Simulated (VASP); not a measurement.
# SiC in VASP: further runs

The runs below take SiC through single point, with r2SCAN.

Everything below comes from runs of VASP 6.6.1. Logs are shortened: lines on timing, memory, paths and dates and some standing lists are left out, and cuts for length are marked.

## 1. The cell of the first run

The cell holds a slab with vacuum, 2 atoms: a = 3.123 Å, b = 3.123 Å, c = 28.000 Å, α = 90.00°, β = 90.00°, γ = 120.00°.

## 2. Single point, r2SCAN

POSCAR

```
SiC
1.0
    3.1230000000      0.0000000000      0.0000000000
   -1.5615000000      2.7045973360      0.0000000000
    0.0000000000      0.0000000000     28.0000000000
C Si
1 1
Direct
    0.3333333333      0.6666666667      0.5025535714
    0.6666666667      0.3333333333      0.4974464286
```

INCAR.step1

```
ALGO = Normal
DIPOL = 0.5 0.5 0.500
EDIFF = 1E-5
ENCUT = 580
GGA = PE
GGA_COMPAT = False
IDIPOL = 3
ISMEAR = 0
LASPH = True
LCHARG = False
LDIPOL = True
LREAL = False
LWAVE = True
NBANDS = 11
NELM = 120
NELMDL = -8
PREC = Accurate
SIGMA = 0.02
```

INCAR.step2

```
ALGO = Normal
DIPOL = 0.5 0.5 0.500
EDIFF = 1E-6
ENCUT = 580
GGA_COMPAT = False
IDIPOL = 3
ISIF = 2
ISMEAR = 0
ISTART = 1
LASPH = True
LCHARG = False
LDIPOL = True
LMIXTAU = True
LREAL = False
LWAVE = False
METAGGA = R2SCAN
NBANDS = 11
NELM = 120
PREC = Accurate
SIGMA = 0.02
```

KPOINTS

```
k-points
0
Gamma
  9 9 1
```

Potentials or basis: VASP PAW PBE potentials, release 64 (C, Si).

Launch:

```bash
> cat potpaw_PBE.64/C/POTCAR potpaw_PBE.64/Si/POTCAR > POTCAR
> cp INCAR.step1 INCAR
> mpirun -np 1 vasp_std > vasp.out
> cp INCAR.step2 INCAR
> mpirun -np 1 vasp_std > vasp.out
```

OUTCAR:

```text
EDIFF = 1E-6
   ENCUT = 580
   ISIF = 2
   ISMEAR = 0
   ISTART = 1
   LASPH = True
   LREAL = False
   METAGGA = R2SCAN
   NELM = 120
   PREC = Accurate

 ion  position               nearest neighbor table
   1  0.333  0.667  0.503-   2 1.81   2 1.81   2 1.81
   2  0.667  0.333  0.497-   1 1.81   1 1.81   1 1.81

  LATTYP: Found a hexagonal cell.
 ALAT       =     3.1230000000
 C/A-ratio  =     8.9657380724

  Lattice vectors:

 A1 = (   3.1230000000,   0.0000000000,   0.0000000000)
 A2 = (  -1.5615000000,   2.7045973360,   0.0000000000)
 A3 = (   0.0000000000,   0.0000000000,  28.0000000000)

Analysis of symmetry for initial positions (statically):
=====================================================================
 Subroutine PRICEL returns:
 Original cell was already a primitive cell.

 Routine SETGRP: Setting up the symmetry group for a
 hexagonal supercell.

 Subroutine GETGRP returns: Found  6 space group operations
 (whereof  6 operations were pure point group operations)
 out of a pool of 24 trial point group operations.

The static configuration has the point symmetry C_3v.

Analysis of symmetry for dynamics (positions and initial velocities):
=====================================================================
 Subroutine PRICEL returns:
 Original cell was already a primitive cell.

 Routine SETGRP: Setting up the symmetry group for a
 hexagonal supercell.

 Subroutine GETGRP returns: Found  6 space group operations
 (whereof  6 operations were pure point group operations)
 out of a pool of 24 trial point group operations.

The dynamic configuration has the point symmetry C_3v.

 Subroutine INISYM returns: Found  6 space group operations
 (whereof  6 operations are pure point group operations),
 and found     1 'primitive' translations

----------------------------------------------------------------------------------------

                                     Primitive cell

  volume of cell :     236.5008

  direct lattice vectors                    reciprocal lattice vectors
     3.123000000  0.000000000  0.000000000     0.320204931  0.184870403  0.000000000
    -1.561500000  2.704597336  0.000000000     0.000000000  0.369740806  0.000000000
     0.000000000  0.000000000 28.000000000     0.000000000  0.000000000  0.035714286

  length of vectors
     3.123000000  3.123000000 28.000000000     0.369740806  0.369740806  0.035714286

  position of ions in fractional coordinates (direct lattice)
     0.333333333  0.666666667  0.502553571
     0.666666667  0.333333333  0.497446429

  ion indices of the primitive-cell ions
   primitive index   ion index
                 1           1
                 2           2

----------------------------------------------------------------------------------------

 KPOINTS: k-points

Automatic generation of k-mesh.
 Grid dimensions read from file:
 generate k-points for:    9    9    1

 Generating k-lattice:

  Cartesian coordinates                     Fractional coordinates (reciprocal lattice)
     0.035578326  0.020541156  0.000000000     0.111111111 -0.000000000  0.000000000
     0.000000000  0.041082312  0.000000000     0.000000000  0.111111111  0.000000000
     0.000000000  0.000000000  0.035714286     0.000000000  0.000000000  1.000000000

  Length of vectors
     0.041082312  0.041082312  0.035714286

  Shift w.r.t. Gamma in fractional coordinates (k-lattice)
     0.000000000  0.000000000  0.000000000

 Subroutine IBZKPT returns following result:
 ===========================================

 Found     12 irreducible k-points:

 Following reciprocal coordinates:
            Coordinates               Weight
  0.000000  0.000000  0.000000      1.000000
  0.111111  0.000000  0.000000      6.000000
  0.222222  0.000000  0.000000      6.000000
  0.333333  0.000000  0.000000      6.000000
  0.444444  0.000000  0.000000      6.000000
  0.111111  0.111111  0.000000      6.000000
  0.222222  0.111111  0.000000     12.000000
  0.333333  0.111111  0.000000     12.000000
  0.444444  0.111111  0.000000      6.000000
  0.222222  0.222222  0.000000      6.000000
  0.333333  0.222222  0.000000     12.000000
  0.333333  0.333333  0.000000      2.000000
   k-points           NKPTS =     12   k-points in BZ     NKDIM =     12   number of bands    NBANDS=     11
   number of dos      NEDOS =    301   number of ions     NIONS =      2
   total plane-waves  NPLWV = 175616
   dimension x,y,z NGX =    28 NGY =   28 NGZ =  224
   dimension x,y,z NGXF=    56 NGYF=   56 NGZF=  448
   ions per type =               1   1
   NGX,Y,Z   is equivalent  to a cutoff of  14.91, 14.91, 13.30 a.u.
   NGXF,Y,Z  is equivalent  to a cutoff of  29.81, 29.81, 26.60 a.u.
 SYSTEM =  unknown system
   PREC   = accura    normal or accurate (medium, high low for compatibility)
   ISTART =      1    job   : 0-new  1-cont  2-samecut
   ICHARG =      0    charge: 1-file 2-atom 10-const
   ISPIN  =      1    spin polarized calculation?
   LNONCOLLINEAR =      F non collinear calculations
   LSORBIT =      F    spin-orbit coupling
   LASPH  =      T    aspherical Exc in radial PAW
   ENCUT  =  580.0 eV  42.63 Ry    6.53 a.u.   6.13  6.13 54.98*2*pi/ulx,y,z
   NELM   =    120;   NELMIN=  2; NELMDL=  0     # of ELM steps
   EDIFF  = 0.1E-05   stopping-criterion for ELM
   LREAL  =      F    real-space projection
   EDIFFG = 0.1E-04   stopping-criterion for IOM
   NSW    =      0    number of steps for IOM
   IBRION =     -1    ionic relax: 0-MD 1-quasi-New 2-CG
   NFREE  =      0    steps in history (QN), initial steepest desc. (CG)
   ISIF   =      2    stress and relaxation
   ISYM   =      2    0-nonsym 1-usesym 2-fastsym
   POTIM  = 0.5000    time-step for ionic-motion
   TEBEG  =    0.0;   TEEND  =   0.0 temperature during run
   PSTRESS=    0.0 pullay stress
   NELECT =       8.0000    total number of electrons
   NUPDOWN=      -1.0000    fix difference up-down
   EMIN   =  10.00;   EMAX   =-10.00  energy-range for DOS
   EFERMI =   0.00;   METHOD = LEGACY
   ISMEAR =     0;   SIGMA  =   0.02  broadening in eV -4-tet -1-fermi 0-gaus
   EFERMI_NEDOS =   21; number of points for ismear=-14 and -15
   IALGO  =     38    algorithm
   IMIX   =      4    mixing-type and parameters
     AMIX     =   0.40;   BMIX     =  1.00
     AMIX_MAG =   1.60;   BMIX_MAG =  1.00
  volume/ion in A,a.u.               =     118.25       797.99
  Fermi-wavevector in a.u.,A,eV,Ry     =   0.529453  1.000521  3.813989  0.280320
  Thomas-Fermi vector in A             =   1.551556
   LORBIT       =      0    0 simple, 1 ext, 2 COOP (PROOUT), +10 PAW based schemes
   METAGGA = R2SCAN    functional components
   LHFCALC =     F    Hartree Fock is set to
   AEXX    =    0.0000 exact exchange contribution
   IVDW    =     0    specifies the selected vdW correction
   LEPSILON=     F    determine dielectric tensor
   LRPA    =     F    only Hartree local field effects (RPA)
 non-spin polarized calculation
 Gauss-broadening in eV      SIGMA  =   0.02
  energy-cutoff  :      580.00
  volume of cell :      236.50
 maximum number of plane-waves:      7566
 NGX is ok and might be reduce to    28
   NGX = 13   NGY = 13   NGZ =109

 number of electron       8.0000000 magnetization

 dipolmoment           0.000000      0.000000      0.032693 electrons x Angstroem

 Free energy of the ion-electron system (eV)
  ---------------------------------------------------
  ext. energy  EPLUGINS =         0.00000000
  ---------------------------------------------------
  free energy    TOTEN  =       -18.11444051 eV

  energy without entropy =      -18.11444051  energy(sigma->0) =      -18.11444051

 E-fermi :  -3.9078     XC(G=0):  -1.5310

 val. band max:       -4.0483214282   @ k =   0.3333   0.3333   0.0000
 cond. band min:      -1.4460881025   @ k =   0.3333   0.3333   0.0000
 fundamental gap:      2.6022333257
 Fermi energy:        -3.9077595991

 k-point     1 :       0.0000    0.0000    0.0000
  band No.  band energies     occupation
      1     -18.3676      2.00000
      2      -7.9494      2.00000
      3      -5.4207      2.00000
      4      -5.4207      2.00000
      5      -0.8337      0.00000
      6       0.9310      0.00000
      7       1.2460      0.00000
      8       1.6800      0.00000
      9       1.7838      0.00000
     10       2.4377      0.00000
     11       2.7661      0.00000

 k-point     2 :       0.1111    0.0000    0.0000
  band No.  band energies     occupation
      1     -18.1611      2.00000
      2      -7.7305      2.00000
      3      -6.3110      2.00000
      4      -5.6606      2.00000
      5      -0.5121      0.00000
      6       1.1908      0.00000
      7       1.4983      0.00000
      8       1.9235      0.00000
      9       2.0360      0.00000
     10       2.6716      0.00000
     11       2.9820      0.00000

 k-point     3 :       0.2222    0.0000    0.0000
  band No.  band energies     occupation
      1     -17.5570      2.00000
      2      -8.2168      2.00000
      3      -7.0780      2.00000
      4      -6.1840      2.00000
      5       0.0661      0.00000
      6       1.7986      0.00000
      7       2.0901      0.00000
      8       2.3200      0.00000
      9       2.5356      0.00000
     10       2.9033      0.00000
     11       3.1892      0.00000
[... 99 lines left out ...]
 k-point    11 :       0.3333    0.2222    0.0000
  band No.  band energies     occupation
      1     -15.2370      2.00000
      2     -11.5009      2.00000
      3      -9.0070      2.00000
      4      -4.5098      2.00000
      5      -1.1376      0.00000
      6       2.7802      0.00000
      7       3.8115      0.00000
      8       4.8399      0.00000
      9       5.7240      0.00000
     10       6.0482      0.00000
     11       6.4347      0.00000

 k-point    12 :       0.3333    0.3333    0.0000
  band No.  band energies     occupation
      1     -14.8752      2.00000
      2     -11.5171      2.00000
      3      -9.7965      2.00000
      4      -4.0483      2.00000
      5      -1.4461      0.00000
      6       3.0578      0.00000
      7       3.8238      0.00000
      8       5.5601      0.00000
      9       6.6935      0.00000
     10       7.6475      0.00000
     11       7.6647      0.00000

------------------------ aborting loop because EDIFF is reached ----------------------------------------

 vacuum level on the upper side and lower side of the slab       (xc-potential included)         0.342        -0.346

  FORCE on cell =-STRESS in cart. coord.  units (eV):
  Direction    XX          YY          ZZ          XY          YZ          ZX
  --------------------------------------------------------------------------------------
  -------------------------------------------------------------------------------------
  Total       -1.8596479     -1.8596479     -0.1490537      0.0000000      0.0000000     -0.0000000
  in kB      -12.5982052    -12.5982052     -1.0097657      0.0000000      0.0000000     -0.0000000
  external PRESSURE =      -8.7353920 kB  Pullay stress =       0.0000000 kB

 VOLUME and BASIS-vectors are now :
 -----------------------------------------------------------------------------
  energy-cutoff  :      580.00
  volume of cell :      236.50
      direct lattice vectors                 reciprocal lattice vectors
     3.123000000  0.000000000  0.000000000     0.320204931  0.184870403  0.000000000
    -1.561500000  2.704597336  0.000000000     0.000000000  0.369740806  0.000000000
     0.000000000  0.000000000 28.000000000     0.000000000  0.000000000  0.035714286

 POSITION                                       TOTAL-FORCE (eV/Angst)
 -----------------------------------------------------------------------------------
     -0.00000      1.80306     14.07150        -0.000000      0.000000     -0.916213
      1.56150      0.90153     13.92850         0.000000     -0.000000      0.916213
 -----------------------------------------------------------------------------------
    total drift:                                0.000000     -0.000000     -0.000014

  FREE ENERGIE OF THE ION-ELECTRON SYSTEM (eV)
  ---------------------------------------------------
  free  energy   TOTEN  =       -18.1144405143 eV

  energy  without entropy=      -18.1144405143  energy(sigma->0) =      -18.11444051

 vacuum level on the upper side and lower side of the slab         1.516         0.815
```

Wall time 2.6 min (1 thread of Intel Xeon 6975P-C (Granite Rapids), shared host); peak memory 0.45 GiB.

What came out:

* Free energy: -18.1144 eV
* Largest force: 0.916 eV/Å
* Band gap on the k mesh: 2.60 eV

Forces on the atoms (eV/Å):
```
C    0.000  0.000 -0.916
Si   0.000  0.000  0.916
```

Levels at points of the mesh, in eV from the valence-band top:
```csv
k point,band 2,band 3,band 4,band 5,band 6,band 7
"(0.00, 0.00, 0.00)",-3.90,-1.37,-1.37,3.21,4.98,5.29
```

Caveat: the PAW data sets were made with another functional, which shifts forces and pressure a little.

## 3. Single point, r2SCAN

POSCAR

```
SiC
1.0
    3.1230000000      0.0000000000      0.0000000000
   -1.5615000000      2.7045973360      0.0000000000
    0.0000000000      0.0000000000     28.0000000000
C Si
1 1
Direct
    0.3333333333      0.6666666667      0.5076607143
    0.6666666667      0.3333333333      0.4923392857
```

INCAR.step1

```
PREC     = Accurate       # precision mode
ENCUT    = 580            # plane-wave cutoff, eV
ISMEAR   = 0              # smearing method
SIGMA    = 0.02           # smearing width, eV
LREAL    = False          # projectors in reciprocal space
LASPH    = True           # aspherical terms in the spheres
NELM     = 120            # most SCF steps
LDIPOL   = True         
IDIPOL   = 3            
DIPOL    = 0.5 0.5 0.500
NBANDS   = 11             # bands
GGA      = PE             # functional
ALGO     = Normal         # electronic algorithm
EDIFF    = 1E-5           # SCF threshold, eV
LWAVE    = True           # write WAVECAR
LCHARG   = False          # write CHGCAR
GGA_COMPAT= False        
NELMDL   = -8
```

INCAR.step2

```
PREC     = Accurate       # precision mode
ENCUT    = 580            # plane-wave cutoff, eV
EDIFF    = 1E-6           # SCF threshold, eV
ISMEAR   = 0              # smearing method
SIGMA    = 0.02           # smearing width, eV
LREAL    = False          # projectors in reciprocal space
LASPH    = True           # aspherical terms in the spheres
NELM     = 120            # most SCF steps
ALGO     = Normal         # electronic algorithm
ISIF     = 2              # what is computed and relaxed
LWAVE    = False          # write WAVECAR
LCHARG   = False          # write CHGCAR
LDIPOL   = True         
IDIPOL   = 3            
DIPOL    = 0.5 0.5 0.500
METAGGA  = R2SCAN         # meta-GGA
LMIXTAU  = True         
NBANDS   = 11             # bands
ISTART   = 1            
GGA_COMPAT= False
```

KPOINTS

```
Automatic mesh
0
Gamma
  9 9 1
```

Potentials or basis: VASP PAW PBE potentials, release 64 (C, Si).

Launch:

```bash
> cat potpaw_PBE.64/C/POTCAR potpaw_PBE.64/Si/POTCAR > POTCAR
> cp INCAR.step1 INCAR
> mpirun -np 1 vasp_std > vasp.out
> cp INCAR.step2 INCAR
> mpirun -np 1 vasp_std > vasp.out
```

It took 2.8 min on 1 thread of Intel Xeon 6975P-C (Granite Rapids), shared host; peak memory 0.45 GiB.

The run converged. Its results:

* Free energy: -17.5947 eV
* Largest force: 2.735 eV/Å
* Band gap on the k mesh: 1.86 eV

Forces on the atoms (eV/Å):
```
C    0.000  0.000 -2.735
Si   0.000  0.000  2.735
```

Levels at points of the mesh, in eV from the valence-band top:
| k point | band 1 | band 2 | band 3 | band 4 | band 5 | band 6 | band 7 | band 8 |
| --- | --- | --- | --- | --- | --- | --- | --- | --- |
| (0.00, 0.00, 0.00) | -14.10 | -4.05 | -0.84 | -0.84 | 2.39 | 4.62 | 5.08 | 5.86 |

Caveat: the PAW data sets were made with another functional, which shifts forces and pressure a little.

## 4. Single point, r2SCAN

POSCAR

```
SiC
1.0
    3.1230000000      0.0000000000      0.0000000000
   -1.5615000000      2.7045973360      0.0000000000
    0.0000000000      0.0000000000     28.0000000000
C Si
1 1
Direct
    0.3333333333      0.6666666667      0.5127500000
    0.6666666667      0.3333333333      0.4872500000
```

INCAR.step1 is that of step 3.

INCAR.step2 is that of step 3.

KPOINTS is that of step 3.

Launch:

```bash
> cat potpaw_PBE.64/C/POTCAR potpaw_PBE.64/Si/POTCAR > POTCAR
> cp INCAR.step1 INCAR
> mpirun -np 1 vasp_std > vasp.out
> cp INCAR.step2 INCAR
> mpirun -np 1 vasp_std > vasp.out
```

Run time: 2.6 min. Hardware: 1 thread of Intel Xeon 6975P-C (Granite Rapids), shared host; peak memory 0.45 GiB.

It converged, with:

| Property | Result |
| --- | --- |
| Free energy | -16.5163 eV |
| Largest force | 4.926 eV/Å |
| Band gap on the k mesh | 0.97 eV (least direct gap 1.24 eV) |

Forces on the atoms (eV/Å):
```
C    0.000  0.000 -4.926
Si   0.000  0.000  4.926
```

Levels at points of the mesh, in eV from the valence-band top:
```
           k point  band 1  band 2  band 3  band 4  band 5  band 6  band 7  band 8
(0.00, 0.00, 0.00)  -13.72   -4.58    0.00    0.00    1.44    4.24    4.71    5.56
```

Caveat: the PAW data sets were made with another functional, which shifts forces and pressure a little.

## 5. The runs side by side

```csv
cell,gap on the mesh (eV),largest force (eV/Å)
"as given, atomic positions A",2.60,0.92
"as given, atomic positions B",1.86,2.74
"as given, atomic positions C",0.97,4.93
```

Alike in all rows: task single point; level r2SCAN; potentials or basis VASP PAW PBE potentials, release 64 (C, Si); no spin polarisation; k mesh 9 × 9 × 1; cutoff (eV) 580; smearing gaussian 0.02 eV.

Caveats: the PAW data sets were made with another functional, which shifts forces and pressure a little.

Absolute energies hang on the potentials; compare differences alone.
